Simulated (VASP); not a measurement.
Wanted: the native input for a VASP 6.6.1 run.

```
Task                   : single point
Functional             : PBEsol
Potentials or basis    : VASP PAW PBE potentials, release 64 (Ti_sv, Si)
Cutoff                 : 520 eV
k mesh                 : 12 × 12 × 12
Occupations            : fermi-dirac, width 0.05 eV
Spin                   : no spin polarisation
Dipole correction      : no
Further INCAR settings : ALGO = Normal; EDIFF = 1e-06; NBANDS = 17
```

The structure of TiSi2 lies in POSCAR:

```
TiSi2
1.0
   -1.4629866552      1.7006388484      4.1838131348
    1.4629866552     -1.7006388484      4.1838131348
    1.4629866552      1.7006388484     -4.1838131348
Ti Si
1 2
Direct
    0.0000000000      0.0000000000      0.0000000000
    0.6700780000      0.6700780000      0.0000000000
    0.3299220000      0.3299220000      0.0000000000
```

The input as run:

INCAR

```
PREC = Accurate
ENCUT = 520
EDIFF = 1E-6
ISMEAR = -1
SIGMA = 0.05
LREAL = F
LASPH = T
NELM = 100
ALGO = Normal
ISIF = 2
LWAVE = F
LCHARG = T
GGA = PS
LELF = T
LVHAR = T
NBANDS = 17
```

KPOINTS

```
Automatic mesh
0
Gamma
  12 12 12
```

Potentials or basis: VASP PAW PBE potentials, release 64 (Ti_sv, Si).

Command:

```console
$ cat potpaw_PBE.64/Ti_sv/POTCAR potpaw_PBE.64/Si/POTCAR > POTCAR
$ mpirun -np 1 vasp_std > vasp.out
```

Results of the run:

| Item | Value |
| --- | --- |
| Pressure | -0.7 GPa |
| Largest force | 0.054 eV/Å |
| Band gap on the k mesh | zero (bands 10 and 11 overlap by 2.39 eV) |

Caveat: the PAW data sets were made with another functional, which shifts forces and pressure a little.

Wall time 3.4 min on 1 thread of AMD EPYC 9R45 96-Core Processor (Zen 5) (shared host), peak memory 0.31 GiB.
